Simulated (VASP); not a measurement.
Crystal: Au.

```
CELL_PARAMETERS angstrom
2.90000 0.00000 0.00000
-1.45000 2.51147 0.00000
0.00000 0.00000 4.88000
ATOMIC_POSITIONS crystal
Au 0.66667 0.33333 0.25000
Au 0.33333 0.66667 0.75000
```

This isn't the form of Au at room conditions, which is fcc.

Base run:

| Item | Value |
| --- | --- |
| Program | VASP 6.6.1 |
| Functional | RPBE |
| Potentials or basis | VASP PAW PBE potentials, release 64 (Au) |
| Cutoff | 500 eV |
| k mesh | 11 × 11 × 6 |
| Occupations | fermi-dirac, width 0.05 eV |
| Spin | no spin polarisation |

Its results: band gap on the k mesh zero (bands 11 and 12 overlap by 6.27 eV); pressure 5.5 GPa.

Question: The run is repeated on the same cell with these changes: functional from RPBE to revPBE. What comes out?

Answer: Band gap on the k mesh zero (bands 11 and 12 overlap by 6.26 eV); pressure 4.4 GPa.

Caveats: the cell stands under pressure; the PAW data sets were made with another functional, which shifts forces and pressure a little; spin-orbit coupling is left out, which moves the levels of the heavy elements.

Wall-clock times with 2 atoms in the input: RPBE single point, 19 s; revPBE single point, 20 s. They ran on one MPI rank of AMD EPYC 9R45 (Zen 5). Launch command: `mpirun -np 1 vasp_std > vasp.out`. This isn't a like-for-like benchmark. The hosts were shared, so the times are rough.
